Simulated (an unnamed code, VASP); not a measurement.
## Ge: VASP beside the unnamed code

```
Ge
1.0
    -2.60330    2.60330    1.42324
     2.60330   -2.60330    1.42324
     2.60330    2.60330   -1.42324
Ge
2
Direct
  0.25000 0.75000 0.50000
  0.50000 0.50000 0.00000
```

Alike in both runs: task single point; functional PBEsol; k mesh 16 × 16 × 16; occupations gaussian, width 0.1 eV; no spin polarisation.

|  | VASP | unnamed code |
| --- | --- | --- |
| version | VASP 6.6.1 | unnamed code |
| potentials or method | VASP PAW PBE potentials, release 64 (Ge_d) | scalar-relativistic, plane waves, PAW |
| plane-wave cutoff (eV) | 520 | 420 |
| valence electrons in the cell | 28 | 28 |

```csv
,VASP,unnamed code,unnamed code less VASP
gap on the k mesh at the Fermi level (eV),none,none,-
pressure (GPa),-3.6,-3.6,+0.07
```

VASP's potentials were made for PBE, not for PBEsol. A gap of «none» marks a metal or a gap that the smearing closes.

Time and hardware:

|  | VASP | unnamed code |
| --- | --- | --- |
| wall time | not given | 54 s |
| run on | 1 core | 1 thread |
| processor | Intel Xeon 8259CL | Arm Neoverse V1 |
| launch command | `mpirun -np 1 vasp_std > vasp.out` | `dft run input.yaml --threads 1 --pin off --max-ram 2560MiB --backend cpu --events-out ev --progress --plain --runs-dir out` |

Each run was timed once on a shared host, so it is rough. A time includes anything else that the run computed. The unnamed code was a development build.
